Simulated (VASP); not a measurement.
# SrSn2S2 (P1) in VASP: single point with BLYP

Aim: the single point of SrSn2S2 with BLYP.

Everything below comes from runs of VASP 6.6.1. Logs are shortened: lines on timing, memory, paths and dates and some standing lists are left out, and cuts for length are marked.

## Step 1: The cell of the first run

The typed cell holds 5 atoms: a = 4.200 Å, b = 3.992 Å, c = 8.935 Å, α = 104.01°, β = 103.41°, γ = 60.54°.

## Step 2: Single point, BLYP

The input, INCAR:

```
SYSTEM = SrSn2S2
AGGAC = 1.0
AGGAX = 1.0
ALDAC = 0.0
ALDAX = 1.0
ALGO = Normal
EDIFF = 1E-6
ENCUT = 500
GGA = B5
GGA_COMPAT = .False.
ISIF = 2
ISMEAR = 0
LASPH = .True.
LCHARG = .False.
LREAL = .False.
LWAVE = .False.
NBANDS = 33
NELM = 120
PREC = Accurate
SIGMA = 0.0366
```

The input, KPOINTS:

```
Automatic mesh
0
Gamma
  5 5 2
  0 0.5 0.5
```

The input, POSCAR:

```
SrSn2S2
1.0
    2.1693910000      3.5963750000     -0.0047360000
   -1.9621780000      3.4767400000     -0.0335600000
   -0.0079910000     -2.4045580000      8.6054770000
Sr Sn S
1 2 2
Direct
    0.9306600000      0.0543520000      0.0014970000
    0.1458060000      0.2467480000      0.6633520000
    0.7251360000      0.8179510000      0.3638690000
    0.3892060000      0.4643930000      0.2199020000
    0.5770960000      0.6334800000      0.7808370000
```

Potentials or basis: VASP PAW PBE potentials, release 64 (Sr_sv, Sn_d, S).

Started as:

```sh
cat potpaw_PBE.64/Sr_sv/POTCAR potpaw_PBE.64/Sn_d/POTCAR potpaw_PBE.64/S/POTCAR > POTCAR
mpirun -np 1 vasp_std > vasp.out
```

OUTCAR:

```text
SYSTEM = SrSn2S2
   EDIFF = 1E-6
   ENCUT = 500
   GGA = B5
   ISIF = 2
   ISMEAR = 0
   LASPH = .True.
   LREAL = .False.
   NELM = 120
   PREC = Accurate

 ion  position               nearest neighbor table
   1  0.931  0.054  0.001-   5 2.90   4 2.92   5 2.98   4 3.01   4 3.16   5 3.24   2 3.69   2 3.75
                             3 3.80   2 3.82   3 3.96   3 3.98
   2  0.146  0.247  0.663-   5 2.44   5 2.53   5 2.80   3 3.43   3 3.50   3 3.57   1 3.69   1 3.75
                             1 3.82
   3  0.725  0.818  0.364-   4 2.42   4 2.74   4 2.89   2 3.43   2 3.50   2 3.57   1 3.80   1 3.96
                             1 3.98
   4  0.389  0.464  0.220-   3 2.42   3 2.74   3 2.89   1 2.92   1 3.01   1 3.16
   5  0.577  0.633  0.781-   2 2.44   2 2.53   2 2.80   1 2.90   1 2.98   1 3.24

  LATTYP: Found a triclinic cell.
 ALAT       =     4.1334012336
 B/A-ratio  =     0.9658792399
 C/A-ratio  =     2.1647777249
 COS(alpha) =     0.0108068075
 COS(beta)  =     0.2520049633
 COS(gamma) =     0.4661178601

  Lattice vectors:

 A1 = (  -4.1315690000,  -0.1196350000,  -0.0288240000)
 A2 = (  -1.9621780000,   3.4767400000,  -0.0335600000)
 A3 = (  -2.1614000000,  -1.1918170000,  -8.6007410000)

Analysis of symmetry for initial positions (statically):
=====================================================================
 Subroutine PRICEL returns:
 Original cell was already a primitive cell.

 Routine SETGRP: Setting up the symmetry group for a
 triclinic supercell.

 Subroutine GETGRP returns: Found  1 space group operations
 (whereof  1 operations were pure point group operations)
 out of a pool of  2 trial point group operations.

The static configuration has the point symmetry C_1 .

Analysis of symmetry for dynamics (positions and initial velocities):
=====================================================================
 Subroutine PRICEL returns:
 Original cell was already a primitive cell.

 Routine SETGRP: Setting up the symmetry group for a
 triclinic supercell.

 Subroutine GETGRP returns: Found  1 space group operations
 (whereof  1 operations were pure point group operations)
 out of a pool of  2 trial point group operations.

The dynamic configuration has the point symmetry C_1 .

 Subroutine INISYM returns: Found  1 space group operations
 (whereof  1 operations are pure point group operations),
 and found     1 'primitive' translations

----------------------------------------------------------------------------------------

                                     Primitive cell

  volume of cell :     125.4360

  direct lattice vectors                    reciprocal lattice vectors
     2.169391000  3.596375000 -0.004736000     0.237876841  0.134616471  0.037835670
    -1.962178000  3.476740000 -0.033560000    -0.246636891  0.148829785  0.041357263
    -0.007991000 -2.404558000  8.605477000    -0.000830930  0.000654498  0.116387173

  length of vectors
     4.200022962  3.992366442  8.935110376     0.275932100  0.291016295  0.116391979

  position of ions in fractional coordinates (direct lattice)
     0.930660000  0.054352000  0.001497000
     0.145806000  0.246748000  0.663352000
     0.725136000  0.817951000  0.363869000
     0.389206000  0.464393000  0.219902000
     0.577096000  0.633480000  0.780837000

  ion indices of the primitive-cell ions
   primitive index   ion index
                 1           1
                 2           2
                 3           3
                 4           4
                 5           5

----------------------------------------------------------------------------------------

 KPOINTS: Automatic mesh

Automatic generation of k-mesh.
 Grid dimensions read from file:
 generate k-points for:    5    5    2

 Generating k-lattice:

  Cartesian coordinates                     Fractional coordinates (reciprocal lattice)
     0.047575368  0.026923294  0.007567134     0.200000000 -0.000000000 -0.000000000
    -0.049327378  0.029765957  0.008271453     0.000000000  0.200000000  0.000000000
    -0.000415465  0.000327249  0.058193586     0.000000000  0.000000000  0.500000000

  Length of vectors
     0.055186420  0.058203259  0.058195990

  Shift w.r.t. Gamma in fractional coordinates (k-lattice)
     0.000000000  0.500000000  0.500000000

 Subroutine IBZKPT returns following result:
 ===========================================

 Found     25 irreducible k-points:

 Following reciprocal coordinates:
            Coordinates               Weight
  0.000000  0.100000  0.250000      2.000000
  0.200000  0.100000  0.250000      2.000000
  0.400000  0.100000  0.250000      2.000000
 -0.400000  0.100000  0.250000      2.000000
 -0.200000  0.100000  0.250000      2.000000
 -0.000000  0.300000  0.250000      2.000000
[... 16 lines left out ...]
  0.400000 -0.100000  0.250000      2.000000
 -0.400000 -0.100000  0.250000      2.000000
   k-points           NKPTS =     25   k-points in BZ     NKDIM =     25   number of bands    NBANDS=     33
   number of dos      NEDOS =    301   number of ions     NIONS =      5
   total plane-waves  NPLWV =  67200
   dimension x,y,z NGX =    32 NGY =   30 NGZ =   70
   dimension x,y,z NGXF=    64 NGYF=   60 NGZF=  140
   ions per type =               1   2   2
   NGX,Y,Z   is equivalent  to a cutoff of  12.67, 12.49, 13.02 a.u.
   NGXF,Y,Z  is equivalent  to a cutoff of  25.33, 24.98, 26.05 a.u.
 SYSTEM =  SrSn2S2
   PREC   = accura    normal or accurate (medium, high low for compatibility)
   ISTART =      0    job   : 0-new  1-cont  2-samecut
   ICHARG =      2    charge: 1-file 2-atom 10-const
   ISPIN  =      1    spin polarized calculation?
   LNONCOLLINEAR =      F non collinear calculations
   LSORBIT =      F    spin-orbit coupling
   LASPH  =      T    aspherical Exc in radial PAW
   ENCUT  =  500.0 eV  36.75 Ry    6.06 a.u.   7.66  7.28 16.29*2*pi/ulx,y,z
   NELM   =    120;   NELMIN=  2; NELMDL= -5     # of ELM steps
   EDIFF  = 0.1E-05   stopping-criterion for ELM
   LREAL  =      F    real-space projection
   EDIFFG = 0.1E-04   stopping-criterion for IOM
   NSW    =      0    number of steps for IOM
   IBRION =     -1    ionic relax: 0-MD 1-quasi-New 2-CG
   NFREE  =      0    steps in history (QN), initial steepest desc. (CG)
   ISIF   =      2    stress and relaxation
   ISYM   =      2    0-nonsym 1-usesym 2-fastsym
   POTIM  = 0.5000    time-step for ionic-motion
   TEBEG  =    0.0;   TEEND  =   0.0 temperature during run
   PSTRESS=    0.0 pullay stress
   NELECT =      50.0000    total number of electrons
   NUPDOWN=      -1.0000    fix difference up-down
   EMIN   =  10.00;   EMAX   =-10.00  energy-range for DOS
   EFERMI =   0.00;   METHOD = LEGACY
   ISMEAR =     0;   SIGMA  =   0.04  broadening in eV -4-tet -1-fermi 0-gaus
   EFERMI_NEDOS =   21; number of points for ismear=-14 and -15
   IALGO  =     38    algorithm
   IMIX   =      4    mixing-type and parameters
     AMIX     =   0.40;   BMIX     =  1.00
     AMIX_MAG =   1.60;   BMIX_MAG =  1.00
  volume/ion in A,a.u.               =      25.09       169.30
  Fermi-wavevector in a.u.,A,eV,Ry     =   1.204825  2.276790 19.750278  1.451604
  Thomas-Fermi vector in A             =   2.340539
   LORBIT       =      0    0 simple, 1 ext, 2 COOP (PROOUT), +10 PAW based schemes
   GGA     = B5    functional components
   LHFCALC =     F    Hartree Fock is set to
   AEXX    =    0.0000 exact exchange contribution
   IVDW    =     0    specifies the selected vdW correction
   LEPSILON=     F    determine dielectric tensor
   LRPA    =     F    only Hartree local field effects (RPA)
 non-spin polarized calculation
 Gauss-broadening in eV      SIGMA  =   0.04
  energy-cutoff  :      500.00
  volume of cell :      125.44
 maximum number of plane-waves:      3201
   NGX = 15   NGY = 15   NGZ = 33

 number of electron      49.9999993 magnetization

 Free energy of the ion-electron system (eV)
  ---------------------------------------------------
  ext. energy  EPLUGINS =         0.00000000
  ---------------------------------------------------
  free energy    TOTEN  =       -16.69741227 eV

  energy without entropy =      -16.69722642  energy(sigma->0) =      -16.69731935

 E-fermi :   7.5657     XC(G=0):  -9.1401

 val. band max:        7.5116090753   @ k =  -0.2000   0.3000   0.2500
 cond. band min:       7.6198280226   @ k =  -0.4000   0.1000   0.2500
 fundamental gap:      0.1082189472
 Fermi energy:         7.5657135410

 k-point     1 :       0.0000    0.1000    0.2500
  band No.  band energies     occupation
      1     -28.9625      2.00000
      2     -14.8434      2.00000
      3     -14.8142      2.00000
      4     -14.7648      2.00000
      5     -14.7389      2.00000
      6     -14.7210      2.00000
[... 25 lines left out ...]
     32      10.2232      0.00000
     33      10.4154      0.00000

 k-point     2 :       0.2000    0.1000    0.2500
  band No.  band energies     occupation
      1     -28.9600      2.00000
      2     -14.8454      2.00000
      3     -14.8109      2.00000
      4     -14.7660      2.00000
      5     -14.7384      2.00000
      6     -14.7201      2.00000
[... 25 lines left out ...]
     32      10.3212      0.00000
     33      10.8665      0.00000

 k-point     3 :       0.4000    0.1000    0.2500
  band No.  band energies     occupation
      1     -28.9513      2.00000
      2     -14.8460      2.00000
      3     -14.8084      2.00000
      4     -14.7643      2.00000
      5     -14.7405      2.00000
      6     -14.7188      2.00000
[... 25 lines left out ...]
     32      11.1829      0.00000
     33      11.6131      0.00000

 k-point     4 :      -0.4000    0.1000    0.2500
  band No.  band energies     occupation
      1     -28.9483      2.00000
      2     -14.8445      2.00000
      3     -14.8098      2.00000
      4     -14.7628      2.00000
      5     -14.7409      2.00000
      6     -14.7206      2.00000
[... 673 lines left out ...]
     32      10.7913      0.00000
     33      11.1234      0.00000

 k-point    23 :       0.4000   -0.1000    0.2500
  band No.  band energies     occupation
      1     -28.9483      2.00000
      2     -14.8445      2.00000
      3     -14.8098      2.00000
      4     -14.7628      2.00000
      5     -14.7409      2.00000
      6     -14.7207      2.00000
[... 25 lines left out ...]
     32      11.3900      0.00000
     33      12.0197      0.00000

 k-point    24 :      -0.4000   -0.1000    0.2500
  band No.  band energies     occupation
      1     -28.9513      2.00000
      2     -14.8460      2.00000
      3     -14.8084      2.00000
      4     -14.7643      2.00000
      5     -14.7407      2.00000
      6     -14.7187      2.00000
[... 25 lines left out ...]
     32      11.5073      0.00000
     33      11.6414      0.00000

 [... further k-points ...]

------------------------ aborting loop because EDIFF is reached ----------------------------------------

  FORCE on cell =-STRESS in cart. coord.  units (eV):
  Direction    XX          YY          ZZ          XY          YZ          ZX
  --------------------------------------------------------------------------------------
  -------------------------------------------------------------------------------------
  Total       12.8926788     13.6527183      4.8556289      0.0247490      0.6731095      0.0677064
  in kB      164.6765273    174.3844140     62.0203233      0.3161152      8.5975407      0.8648049
  external PRESSURE =     133.6937549 kB  Pullay stress =       0.0000000 kB

 VOLUME and BASIS-vectors are now :
 -----------------------------------------------------------------------------
  energy-cutoff  :      500.00
  volume of cell :      125.44
      direct lattice vectors                 reciprocal lattice vectors
     2.169391000  3.596375000 -0.004736000     0.237876841  0.134616471  0.037835670
    -1.962178000  3.476740000 -0.033560000    -0.246636891  0.148829785  0.041357263
    -0.007991000 -2.404558000  8.605477000    -0.000830930  0.000654498  0.116387173

 POSITION                                       TOTAL-FORCE (eV/Angst)
 -----------------------------------------------------------------------------------
      1.91231      3.53237      0.00665         0.269550      0.326390      0.090451
     -0.17315     -0.21282      5.69949         0.191208      0.723910     -1.230217
     -0.03477      4.57672      3.10038         0.104732      0.748230      0.901727
     -0.06864      2.48554      1.87493        -0.274082     -0.976141     -1.073386
      0.00271      2.40033      6.69548        -0.291407     -0.822389      1.311424
 -----------------------------------------------------------------------------------
    total drift:                               -0.000460     -0.000174     -0.000436

  FREE ENERGIE OF THE ION-ELECTRON SYSTEM (eV)
  ---------------------------------------------------
  free  energy   TOTEN  =       -16.6974122692 eV

  energy  without entropy=      -16.6972264239  energy(sigma->0) =      -16.69731935
```

Wall time 2.3 min (1 thread of Intel Xeon 8481C, shared host); peak memory 0.3 GiB.

What came out:

| Item | Value |
| --- | --- |
| Free energy | -16.6974 eV |
| Pressure | 13.4 GPa |
| Largest force | 1.575 eV/Å |
| Band gap on the k mesh | zero (bands 25 and 26 overlap by 0.70 eV) |

Forces on the atoms (eV/Å):
```
Sr   0.270  0.326  0.090
Sn   0.191  0.724 -1.230
Sn   0.105  0.748  0.902
S   -0.274 -0.976 -1.073
S   -0.291 -0.822  1.311
```

Stress tensor (GPa, compression positive):
```
16.47  0.03  0.09
 0.03 17.44  0.86
 0.09  0.86  6.20
```

Levels at points of the mesh, in eV from the Fermi level:
```
           k point  band 21  band 22  band 23  band 24  band 25  band 26  band 27  band 28  band 29  band 30
(0.00, 0.10, 0.25)    -4.42    -4.13    -3.31    -2.46    -0.89     0.47     0.57     1.30     1.76     1.97
```

Caveat: the k points lie up to 0.37 Å⁻¹ apart, too coarse for converged energies and pressures of a metal; semilocal functionals underestimate gaps, and a narrow one can read as zero; the PAW data sets were made with another functional, which shifts forces and pressure a little; spin-orbit coupling is left out, which moves the levels of the heavy elements.

The gap in the log of VASP goes by the Fermi energy; the results here count the filled bands.